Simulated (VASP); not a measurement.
# TiC (Fm-3m) in VASP: single point with PBEsol

Aim: the single point of TiC with PBEsol.

Everything below comes from runs of VASP 6.6.1. Logs are shortened: lines on timing, memory, paths and dates and some standing lists are left out, and cuts for length are marked.

## Step 1: The cell of the first run

The structure is cubic, space group Fm-3m (No. 225). The conventional cell has a = 4.293 Å, b = 4.293 Å, c = 4.293 Å, α = 90.00°, β = 90.00°, γ = 90.00°. Within 2.8 Å of Ti (site symmetry m-3m) lie 6 C at 2.15 Å. C (site symmetry m-3m) has 6 Ti at 2.15 Å within 2.8 Å.

## Step 2: Single point, PBEsol

Input file INCAR:

```
PREC = Accurate ; ENCUT = 600
EDIFF = 1E-6 ; ISMEAR = 0
SIGMA = 0.1 ; LREAL = False
LASPH = True ; NELM = 120
ALGO = Normal ; ISIF = 2
LWAVE = False ; LCHARG = False
GGA = PS ; NBANDS = 15
GGA_COMPAT = False
```

Input file KPOINTS:

```
Automatic mesh
0
Gamma
  16 16 16
```

Input file POSCAR:

```
TiC
1.0
    0.0000000000      2.1464397872      2.1464397872
    2.1464397872      0.0000000000      2.1464397872
    2.1464397872      2.1464397872      0.0000000000
Ti C
1 1
Direct
    0.0000000000      0.0000000000      0.0000000000
    0.5000000000      0.5000000000      0.5000000000
```

Potentials or basis: VASP PAW PBE potentials, release 64 (Ti_sv, C).

Run with:

```console
cat potpaw_PBE.64/Ti_sv/POTCAR potpaw_PBE.64/C/POTCAR > POTCAR
mpirun -np 1 vasp_std > vasp.out
```

OUTCAR:

```text
PREC = Accurate
   ENCUT = 600
   EDIFF = 1E-6
   ISMEAR = 0
   LREAL = False
   LASPH = True
   NELM = 120
   ISIF = 2
   GGA = PS

 ion  position               nearest neighbor table
   1  0.000  0.000  0.000-   2 2.15   2 2.15   2 2.15   2 2.15   2 2.15   2 2.15
   2  0.500  0.500  0.500-   1 2.15   1 2.15   1 2.15   1 2.15   1 2.15   1 2.15

  LATTYP: Found a face centered cubic cell.
 ALAT       =     4.2928795744

  Lattice vectors:

 A1 = (   0.0000000000,   2.1464397872,   2.1464397872)
 A2 = (   2.1464397872,   0.0000000000,   2.1464397872)
 A3 = (   2.1464397872,   2.1464397872,   0.0000000000)

Analysis of symmetry for initial positions (statically):
=====================================================================
 Subroutine PRICEL returns:
 Original cell was already a primitive cell.

 Routine SETGRP: Setting up the symmetry group for a
 face centered cubic supercell.

 Subroutine GETGRP returns: Found 48 space group operations
 (whereof 48 operations were pure point group operations)
 out of a pool of 48 trial point group operations.

The static configuration has the point symmetry O_h .

Analysis of symmetry for dynamics (positions and initial velocities):
=====================================================================
 Subroutine PRICEL returns:
 Original cell was already a primitive cell.

 Routine SETGRP: Setting up the symmetry group for a
 face centered cubic supercell.

 Subroutine GETGRP returns: Found 48 space group operations
 (whereof 48 operations were pure point group operations)
 out of a pool of 48 trial point group operations.

The dynamic configuration has the point symmetry O_h .

 Subroutine INISYM returns: Found 48 space group operations
 (whereof 48 operations are pure point group operations),
 and found     1 'primitive' translations

----------------------------------------------------------------------------------------

                                     Primitive cell

  volume of cell :      19.7782

  direct lattice vectors                    reciprocal lattice vectors
     0.000000000  2.146439787  2.146439787    -0.232943874  0.232943874  0.232943874
     2.146439787  0.000000000  2.146439787     0.232943874 -0.232943874  0.232943874
     2.146439787  2.146439787  0.000000000     0.232943874  0.232943874 -0.232943874

  length of vectors
     3.035524258  3.035524258  3.035524258     0.403470626  0.403470626  0.403470626

  position of ions in fractional coordinates (direct lattice)
     0.000000000  0.000000000  0.000000000
     0.500000000  0.500000000  0.500000000

  ion indices of the primitive-cell ions
   primitive index   ion index
                 1           1
[... 86 lines left out ...]
   EMIN   =  10.00;   EMAX   =-10.00  energy-range for DOS
   EFERMI =   0.00;   METHOD = LEGACY
   ISMEAR =     0;   SIGMA  =   0.10  broadening in eV -4-tet -1-fermi 0-gaus
   EFERMI_NEDOS =   21; number of points for ismear=-14 and -15
   IALGO  =     38    algorithm
   IMIX   =      4    mixing-type and parameters
     AMIX     =   0.40;   BMIX     =  1.00
     AMIX_MAG =   1.60;   BMIX_MAG =  1.00
  volume/ion in A,a.u.               =       9.89        66.73
  Fermi-wavevector in a.u.,A,eV,Ry     =   1.525408  2.882604 31.658997  2.326871
  Thomas-Fermi vector in A             =   2.633583
   LORBIT       =      0    0 simple, 1 ext, 2 COOP (PROOUT), +10 PAW based schemes
   GGA     = PS    functional components
   LHFCALC =     F    Hartree Fock is set to
   AEXX    =    0.0000 exact exchange contribution
   IVDW    =     0    specifies the selected vdW correction
   LEPSILON=     F    determine dielectric tensor
   LRPA    =     F    only Hartree local field effects (RPA)
 non-spin polarized calculation
 Gauss-broadening in eV      SIGMA  =   0.10
  energy-cutoff  :      600.00
  volume of cell :       19.78
 maximum number of plane-waves:       684
   NGX = 13   NGY = 13   NGZ = 13

 number of electron      16.0000003 magnetization

 Free energy of the ion-electron system (eV)
  ---------------------------------------------------
  ext. energy  EPLUGINS =         0.00000000
  ---------------------------------------------------
  free energy    TOTEN  =       -19.80273940 eV

  energy without entropy =      -19.80079181  energy(sigma->0) =      -19.80176561

 E-fermi :   9.6078     XC(G=0): -12.9997

 val. band max:        9.5972728894   @ k =   0.1250   0.1250   0.0000
 cond. band min:       9.6090348988   @ k =   0.1250   0.0625   0.0000
 fundamental gap:      0.0117620095
 Fermi energy:         9.6077990950

 k-point     1 :       0.0000    0.0000    0.0000
  band No.  band energies     occupation
      1     -46.6326      2.00000
      2     -22.7449      2.00000
      3     -22.7449      2.00000
      4     -22.7449      2.00000
      5      -2.8730      2.00000
      6      10.2918      0.00000
      7      10.2918      0.00000
      8      10.2918      0.00000
      9      11.3571      0.00000
     10      11.3571      0.00000
     11      11.3571      0.00000
     12      11.4025      0.00000
     13      11.4025      0.00000
     14      20.4948      0.00000
[... 401 lines left out ...]
      2     -22.7978      2.00000
      3     -22.7595      2.00000
      4     -22.7461      2.00000
      5      -2.6301      2.00000
      6       9.3880      1.99812
      7       9.5603      1.49801
      8       9.5940      1.15476
      9      10.4078      0.00000
     10      11.0331      0.00000
     11      11.9559      0.00000
     12      12.5523      0.00000
     13      13.4409      0.00000
     14      20.8938      0.00000
     15      23.7741      0.00000

 [... further k-points ...]

------------------------ aborting loop because EDIFF is reached ----------------------------------------

  FORCE on cell =-STRESS in cart. coord.  units (eV):
  Direction    XX          YY          ZZ          XY          YZ          ZX
  --------------------------------------------------------------------------------------
  -------------------------------------------------------------------------------------
  Total        0.0303266      0.0303266      0.0303266     -0.0000000      0.0000000     -0.0000000
  in kB        2.4566804      2.4566804      2.4566804     -0.0000000      0.0000000     -0.0000000
  external PRESSURE =       2.4566804 kB  Pullay stress =       0.0000000 kB

 VOLUME and BASIS-vectors are now :
 -----------------------------------------------------------------------------
  energy-cutoff  :      600.00
  volume of cell :       19.78
      direct lattice vectors                 reciprocal lattice vectors
     0.000000000  2.146439787  2.146439787    -0.232943874  0.232943874  0.232943874
     2.146439787  0.000000000  2.146439787     0.232943874 -0.232943874  0.232943874
     2.146439787  2.146439787  0.000000000     0.232943874  0.232943874 -0.232943874

 POSITION                                       TOTAL-FORCE (eV/Angst)
 -----------------------------------------------------------------------------------
      0.00000      0.00000      0.00000         0.000000      0.000000      0.000000
      2.14644      2.14644      2.14644         0.000000      0.000000      0.000000
 -----------------------------------------------------------------------------------
    total drift:                                0.000000     -0.000000     -0.000000

  FREE ENERGIE OF THE ION-ELECTRON SYSTEM (eV)
  ---------------------------------------------------
  free  energy   TOTEN  =       -19.8027394005 eV

  energy  without entropy=      -19.8007918108  energy(sigma->0) =      -19.80176561
```

stdout:

```text
POSCAR found type information on POSCAR TiC
 POSCAR found :  2 types and       2 ions
 scaLAPACK will be used
 -----------------------------------------------------------------------------
|                                                                             |
|                                                                             |
|     You enforced a specific xc type in the INCAR file but a different       |
|     I HOPE YOU KNOW WHAT YOU ARE DOING!                                     |
|                                                                             |
 -----------------------------------------------------------------------------

 LDA part: xc-table for (Slater+PW92), standard interpolation
 POSCAR, INCAR and KPOINTS ok, starting setup
 FFT: planning ... GRIDC
 FFT: planning ... GRID_SOFT
 FFT: planning ... GRID
 WAVECAR not read
 entering main loop
```

Run time: 30 s. Hardware: 1 thread of Intel Xeon 8481C, shared host; peak memory 0.18 GiB.

What came out:

```yaml
Free_energy: -19.8027 eV
Pressure: 0.2 GPa
Band_gap_on_the_k_mesh: zero (bands 8 and 9 overlap by 1.09 eV)
```

Caveat: the PAW data sets were made with another functional, which shifts forces and pressure a little.
